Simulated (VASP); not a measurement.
# ZnSe (P1) in VASP: notebook

Runs on ZnSe. Level: PBEsol. Tasks: single point.

All numbers are computed with VASP 6.6.1; they aren't measurements. Logs are shortened: lines on timing, memory, paths and dates and some standing lists are left out, and cuts for length are marked.

## (1) The cell of the first run

The typed cell holds 16 atoms: a = 8.011 Å, b = 8.011 Å, c = 8.011 Å, α = 60.00°, β = 60.00°, γ = 60.00°.

## (2) Single point, PBEsol

Contents of INCAR:

```
  PREC = Accurate
  ENCUT = 520
  EDIFF = 1E-6
  ISMEAR = -1
  SIGMA = 0.146
  LREAL = Auto
  LASPH = T
  NELM = 80
  ALGO = Normal
  ISIF = 2
  LWAVE = F
  LCHARG = F
  GGA = PS
  NBANDS = 86
```

Contents of KPOINTS:

```
Automatic mesh
0
Gamma
  2 2 2
```

Contents of POSCAR:

```
ZnSe
1.0
    0.0000000000      5.6648493576      5.6648493576
    5.6648493576      0.0000000000      5.6648493576
    5.6648493576      5.6648493576      0.0000000000
Zn Se
8 8
Direct
    0.0087487763      0.0041324135      0.0000357468
   -0.0040014303      0.0010391274      0.5058582001
   -0.0000949716      0.4983488213     -0.0010895259
   -0.0103986878      0.4908079323      0.5024836179
    0.5073119899      0.0014427568     -0.0034214502
    0.4927994239      0.0125506427      0.4874942520
    0.4967333326      0.4929254643     -0.0001649647
    0.4995409977      0.5003800315      0.5041381191
    0.1229385737      0.1177569707      0.1242431097
    0.1234329381      0.1257036075      0.6262256551
    0.1364855358      0.6251979137      0.1251168311
    0.1222104872      0.6274188024      0.6225959028
    0.6287742666      0.1247889318      0.1258279709
    0.6194089690      0.1251400444      0.6323870723
    0.6162700506      0.6276196904      0.1279523875
    0.6341921511      0.6304518928      0.6131555812
```

Potentials or basis: VASP PAW PBE potentials, release 64 (Zn, Se).

The run is started by

```sh
$ cat potpaw_PBE.64/Zn/POTCAR potpaw_PBE.64/Se/POTCAR > POTCAR
$ mpirun -np 1 vasp_std > vasp.out
```

OUTCAR:

```text
PREC = Accurate
   ENCUT = 520
   EDIFF = 1E-6
   ISMEAR = -1
   LREAL = Auto
   LASPH = T
   NELM = 80
   ISIF = 2
   GGA = PS

 ion  position               nearest neighbor table
   1  0.009  0.004  0.000-   9 2.30  10 2.45  11 2.48  13 2.49
   2  0.996  0.001  0.506-  10 2.44  12 2.44  14 2.46   9 2.50
   3  1.000  0.498  0.999-  12 2.46   9 2.49  15 2.51  11 2.55
   4  0.990  0.491  0.502-  16 2.33  10 2.39  11 2.48  12 2.55
   5  0.507  0.001  0.997-  14 2.38  13 2.45  15 2.45   9 2.52
   6  0.493  0.013  0.487-  13 2.37  10 2.42  16 2.50  14 2.52
[... 8 lines left out ...]
  15  0.616  0.628  0.128-   5 2.45   8 2.46   7 2.50   3 2.51
  16  0.634  0.630  0.613-   4 2.33   8 2.45   6 2.50   7 2.53

  LATTYP: Found a face centered cubic cell.
 ALAT       =    11.3296987152

  Lattice vectors:

 A1 = (   0.0000000000,   5.6648493576,   5.6648493576)
 A2 = (   5.6648493576,   0.0000000000,   5.6648493576)
 A3 = (   5.6648493576,   5.6648493576,   0.0000000000)

Analysis of symmetry for initial positions (statically):
=====================================================================
 Subroutine PRICEL returns:
 Original cell was already a primitive cell.

 Routine SETGRP: Setting up the symmetry group for a
 face centered cubic supercell.

 Subroutine GETGRP returns: Found  1 space group operations
 (whereof  1 operations were pure point group operations)
 out of a pool of 48 trial point group operations.

The static configuration has the point symmetry C_1 .

Analysis of symmetry for dynamics (positions and initial velocities):
=====================================================================
 Subroutine PRICEL returns:
 Original cell was already a primitive cell.

 Routine SETGRP: Setting up the symmetry group for a
 face centered cubic supercell.

 Subroutine GETGRP returns: Found  1 space group operations
 (whereof  1 operations were pure point group operations)
 out of a pool of 48 trial point group operations.

The dynamic configuration has the point symmetry C_1 .

 Subroutine INISYM returns: Found  1 space group operations
 (whereof  1 operations are pure point group operations),
 and found     1 'primitive' translations

----------------------------------------------------------------------------------------

                                     Primitive cell

  volume of cell :     363.5759

  direct lattice vectors                    reciprocal lattice vectors
     0.000000000  5.664849358  5.664849358    -0.088263600  0.088263600  0.088263600
     5.664849358  0.000000000  5.664849358     0.088263600 -0.088263600  0.088263600
     5.664849358  5.664849358  0.000000000     0.088263600  0.088263600 -0.088263600

  length of vectors
     8.011306790  8.011306790  8.011306790     0.152877040  0.152877040  0.152877040

  position of ions in fractional coordinates (direct lattice)
     0.008748776  0.004132414  0.000035747
     0.995998570  0.001039127  0.505858200
     0.999905028  0.498348821  0.998910474
     0.989601312  0.490807932  0.502483618
     0.507311990  0.001442757  0.996578550
     0.492799424  0.012550643  0.487494252
[... 8 lines left out ...]
     0.616270051  0.627619690  0.127952388
     0.634192151  0.630451893  0.613155581

  ion indices of the primitive-cell ions
   primitive index   ion index
                 1           1
                 2           2
                 3           3
                 4           4
                 5           5
                 6           6
[... 8 lines left out ...]
                15          15
                16          16

----------------------------------------------------------------------------------------

 KPOINTS: Automatic mesh

Automatic generation of k-mesh.
 Grid dimensions read from file:
 generate k-points for:    2    2    2

 Generating k-lattice:

  Cartesian coordinates                     Fractional coordinates (reciprocal lattice)
    -0.044131800  0.044131800  0.044131800     0.500000000  0.000000000  0.000000000
     0.044131800 -0.044131800  0.044131800     0.000000000  0.500000000  0.000000000
     0.044131800  0.044131800 -0.044131800     0.000000000  0.000000000  0.500000000

  Length of vectors
     0.076438520  0.076438520  0.076438520

  Shift w.r.t. Gamma in fractional coordinates (k-lattice)
     0.000000000  0.000000000  0.000000000

 Subroutine IBZKPT returns following result:
 ===========================================

 Found      8 irreducible k-points:

 Following reciprocal coordinates:
            Coordinates               Weight
  0.000000  0.000000  0.000000      1.000000
  0.500000  0.000000  0.000000      1.000000
  0.000000  0.500000  0.000000      1.000000
  0.000000  0.000000  0.500000      1.000000
  0.500000  0.500000  0.500000      1.000000
  0.500000  0.500000  0.000000      1.000000
  0.000000  0.500000  0.500000      1.000000
  0.500000  0.000000  0.500000      1.000000
   k-points           NKPTS =      8   k-points in BZ     NKDIM =      8   number of bands    NBANDS=     86
   number of dos      NEDOS =    301   number of ions     NIONS =     16
   total plane-waves  NPLWV = 216000
   dimension x,y,z NGX =    60 NGY =   60 NGZ =   60
   dimension x,y,z NGXF=   120 NGYF=  120 NGZF=  120
   ions per type =               8   8
   NGX,Y,Z   is equivalent  to a cutoff of  12.45, 12.45, 12.45 a.u.
   NGXF,Y,Z  is equivalent  to a cutoff of  24.90, 24.90, 24.90 a.u.
 SYSTEM =  unknown system
   PREC   = accura    normal or accurate (medium, high low for compatibility)
   ISTART =      0    job   : 0-new  1-cont  2-samecut
   ICHARG =      2    charge: 1-file 2-atom 10-const
   ISPIN  =      1    spin polarized calculation?
   LNONCOLLINEAR =      F non collinear calculations
   LSORBIT =      F    spin-orbit coupling
   LASPH  =      T    aspherical Exc in radial PAW
   ENCUT  =  520.0 eV  38.22 Ry    6.18 a.u.  14.90 14.90 14.90*2*pi/ulx,y,z
   NELM   =     80;   NELMIN=  2; NELMDL= -5     # of ELM steps
   EDIFF  = 0.1E-05   stopping-criterion for ELM
   LREAL  =      T    real-space projection
   EDIFFG = 0.1E-04   stopping-criterion for IOM
   NSW    =      0    number of steps for IOM
   IBRION =     -1    ionic relax: 0-MD 1-quasi-New 2-CG
   NFREE  =      0    steps in history (QN), initial steepest desc. (CG)
   ISIF   =      2    stress and relaxation
   ISYM   =      2    0-nonsym 1-usesym 2-fastsym
   POTIM  = 0.5000    time-step for ionic-motion
   TEBEG  =    0.0;   TEEND  =   0.0 temperature during run
   PSTRESS=    0.0 pullay stress
   NELECT =     144.0000    total number of electrons
   NUPDOWN=      -1.0000    fix difference up-down
   EMIN   =  10.00;   EMAX   =-10.00  energy-range for DOS
   EFERMI =   0.00;   METHOD = LEGACY
   ISMEAR =    -1;   SIGMA  =   0.15  broadening in eV -4-tet -1-fermi 0-gaus
   EFERMI_NEDOS =   21; number of points for ismear=-14 and -15
   IALGO  =     38    algorithm
   IMIX   =      4    mixing-type and parameters
     AMIX     =   0.40;   BMIX     =  1.00
     AMIX_MAG =   1.60;   BMIX_MAG =  1.00
  volume/ion in A,a.u.               =      22.72       153.35
  Fermi-wavevector in a.u.,A,eV,Ry     =   1.202257  2.271936 19.666157  1.445422
  Thomas-Fermi vector in A             =   2.338043
   LORBIT       =      0    0 simple, 1 ext, 2 COOP (PROOUT), +10 PAW based schemes
   GGA     = PS    functional components
   LHFCALC =     F    Hartree Fock is set to
   AEXX    =    0.0000 exact exchange contribution
   IVDW    =     0    specifies the selected vdW correction
   LEPSILON=     F    determine dielectric tensor
   LRPA    =     F    only Hartree local field effects (RPA)
 non-spin polarized calculation
  energy-cutoff  :      520.00
  volume of cell :      363.58
 maximum number of plane-waves:      9841
 NGX is ok and might be reduce to    60
   NGX = 29   NGY = 29   NGZ = 29

 number of electron     144.0000003 magnetization

 Free energy of the ion-electron system (eV)
  ---------------------------------------------------
  ext. energy  EPLUGINS =         0.00000000
  ---------------------------------------------------
  free energy    TOTEN  =       -53.30345733 eV

  energy without entropy =      -53.28895650  energy(sigma->0) =      -53.29620691

 E-fermi :   2.2162     XC(G=0):  -9.5194

 val. band max:        1.5688503078   @ k =   0.0000   0.0000   0.0000
 cond. band min:       2.6884302054   @ k =   0.0000   0.0000   0.0000
 fundamental gap:      1.1195798975
 Fermi energy:         2.2161851595

 k-point     1 :       0.0000    0.0000    0.0000
  band No.  band energies     occupation
      1     -11.8059      2.00000
      2     -11.0970      2.00000
      3     -11.0114      2.00000
      4     -10.9958      2.00000
      5     -10.9313      2.00000
      6     -10.6908      2.00000
[... 76 lines left out ...]
     83       4.9753      0.00000
     84       7.1967      0.00000

 k-point     2 :       0.5000    0.0000    0.0000
  band No.  band energies     occupation
      1     -11.4529      2.00000
      2     -11.4474      2.00000
      3     -10.9936      2.00000
      4     -10.9557      2.00000
      5     -10.8603      2.00000
      6     -10.8019      2.00000
[... 511 lines left out ...]
     83       6.9725      0.00000
     84       7.1422      0.00000

 k-point     8 :       0.5000    0.0000    0.5000
  band No.  band energies     occupation
      1     -11.4084      2.00000
      2     -11.2797      2.00000
      3     -11.1139      2.00000
      4     -11.0135      2.00000
      5     -10.9550      2.00000
      6     -10.8593      2.00000
[... 76 lines left out ...]
     83       7.0103      0.00000
     84       7.0949      0.00000
 [bands above 84 left out]

------------------------ aborting loop because EDIFF is reached ----------------------------------------

  FORCE on cell =-STRESS in cart. coord.  units (eV):
  Direction    XX          YY          ZZ          XY          YZ          ZX
  --------------------------------------------------------------------------------------
  -------------------------------------------------------------------------------------
  Total       -0.0495530     -0.1266416     -0.3865782     -0.3267894      0.2614673     -0.3991842
  in kB       -0.2183660     -0.5580742     -1.7035420     -1.4400695      1.1522131     -1.7590930
  external PRESSURE =      -0.8266607 kB  Pullay stress =       0.0000000 kB

 VOLUME and BASIS-vectors are now :
 -----------------------------------------------------------------------------
  energy-cutoff  :      520.00
  volume of cell :      363.58
      direct lattice vectors                 reciprocal lattice vectors
     0.000000000  5.664849358  5.664849358    -0.088263600  0.088263600  0.088263600
     5.664849358  0.000000000  5.664849358     0.088263600 -0.088263600  0.088263600
     5.664849358  5.664849358  0.000000000     0.088263600  0.088263600 -0.088263600

 POSITION                                       TOTAL-FORCE (eV/Angst)
 -----------------------------------------------------------------------------------
      0.02361      0.04976      0.07297        -0.479019     -0.351100     -0.622602
      2.87150      8.50779      5.64807        -0.195333     -0.165201     -0.103955
      8.48175     11.32299      8.48738         0.188648     -0.001746      0.037239
      5.62685      8.45244      8.38630        -0.059707      0.313515      0.865308
      5.65364      8.51931      2.88202         0.174674      0.049354     -0.422515
      2.83268      5.55322      2.86273         0.174999      0.607826     -0.104843
[... 8 lines left out ...]
      4.28020      4.21591      7.04645        -0.313342      0.254579      0.166755
      7.04485      7.06604      7.16402         0.668373     -0.324539     -0.640764
 -----------------------------------------------------------------------------------
    total drift:                               -0.000256      0.000259      0.000780

  FREE ENERGIE OF THE ION-ELECTRON SYSTEM (eV)
  ---------------------------------------------------
  free  energy   TOTEN  =       -53.3034573260 eV

  energy  without entropy=      -53.2889565034  energy(sigma->0) =      -53.29620691
```

Run time: 5.1 min. Hardware: 1 thread of Intel Xeon Platinum 8488C (Sapphire Rapids), shared host; peak memory 0.55 GiB.

Results:

- Free energy: -53.3035 eV
- Pressure: -0.1 GPa
- Largest force: 1.327 eV/Å
- Band gap on the k mesh: 1.12 eV

Forces in eV/Å, atoms in the order of the input:
```
Zn  -0.479 -0.351 -0.623
Zn  -0.195 -0.165 -0.104
Zn   0.189 -0.002  0.037
Zn  -0.060  0.314  0.865
Zn   0.175  0.049 -0.423
Zn   0.175  0.608 -0.105
Zn  -0.076  0.105  0.660
Zn   0.003 -0.152 -0.016
Se   0.829  0.656  0.802
Se  -0.127  0.047 -0.177
Se   0.025 -0.655 -0.656
Se  -0.070  0.113 -0.189
Se  -0.408 -0.174  0.172
Se  -0.336 -0.324  0.229
Se  -0.313  0.255  0.167
Se   0.668 -0.325 -0.641
```

Caveat: the k points lie up to 0.48 Å⁻¹ apart; the atoms stand as in a frame of molecular dynamics; the PAW data sets were made with another functional, which shifts forces and pressure a little.

[end of part 1 of 2]
